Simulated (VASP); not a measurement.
Wanted: the native input for a VASP 6.6.1 run.

```yaml
Task: single point
Functional: PBEsol
Potentials_or_basis: VASP PAW PBE potentials, release 64 (Pa, Si)
Cutoff: 520 eV
k_mesh: 10 × 10 × 10
Occupations: gaussian, width 0.05 eV
Spin: collinear spin
Starting_moments: "[0.05, 0.0] μB"
Dipole_correction: no
Further_INCAR_settings: ALGO = Normal; EDIFF = 1e-06; NBANDS = 20
```

The structure of PaSi lies in POSCAR:

```
PaSi
1.0
    0.0000000000      2.8591182890      2.8591182890
    2.8591182890      0.0000000000      2.8591182890
    2.8591182890      2.8591182890      0.0000000000
Pa Si
1 1
Direct
    0.5000000000      0.5000000000      0.5000000000
    0.0000000000      0.0000000000      0.0000000000
```

These files were run (other wordings do the same):

INCAR

```
SYSTEM = PaSi
ALGO     = Normal         ! electronic algorithm
EDIFF    = 1E-6           ! SCF threshold, eV
ENCUT    = 520            ! plane-wave cutoff, eV
GGA      = PS             ! functional
ISIF     = 2              ! what is computed and relaxed
ISMEAR   = 0              ! smearing method
ISPIN    = 2              ! spin polarisation
LASPH    = .True.         ! aspherical terms in the spheres
LCHARG   = .False.        ! write CHGCAR
LMAXMIX  = 6              ! l up to which the mixer works
LORBIT   = 11             ! projections on sites
LREAL    = .False.        ! projectors in reciprocal space
LWAVE    = .False.        ! write WAVECAR
MAGMOM   = 0.05 0         ! initial moments
NBANDS   = 20             ! bands
NELM     = 150            ! most SCF steps
PREC     = Accurate       ! precision mode
SIGMA    = 0.05           ! smearing width, eV
```

KPOINTS

```
k-points
0
Gamma
  10 10 10
  0 0 0
```

Potentials or basis: VASP PAW PBE potentials, release 64 (Pa, Si).

Command:

```console
$ cat potpaw_PBE.64/Pa/POTCAR potpaw_PBE.64/Si/POTCAR > POTCAR
$ mpirun -np 1 vasp_std > vasp.out
```

It gave:

```
Pressure                                              : -0.2 GPa
Net moment                                            : 0.00 μB per cell
Valence electrons inside the program's atomic spheres : Pa 10.58; Si 1.77
```

Caveat: the PAW data sets were made with another functional, which shifts forces and pressure a little.

Wall time 89 s on 1 thread of Intel(R) Xeon(R) Platinum 8259CL CPU @ 2.50GHz (Skylake/Cascade Lake) (shared host), peak memory 0.24 GiB.
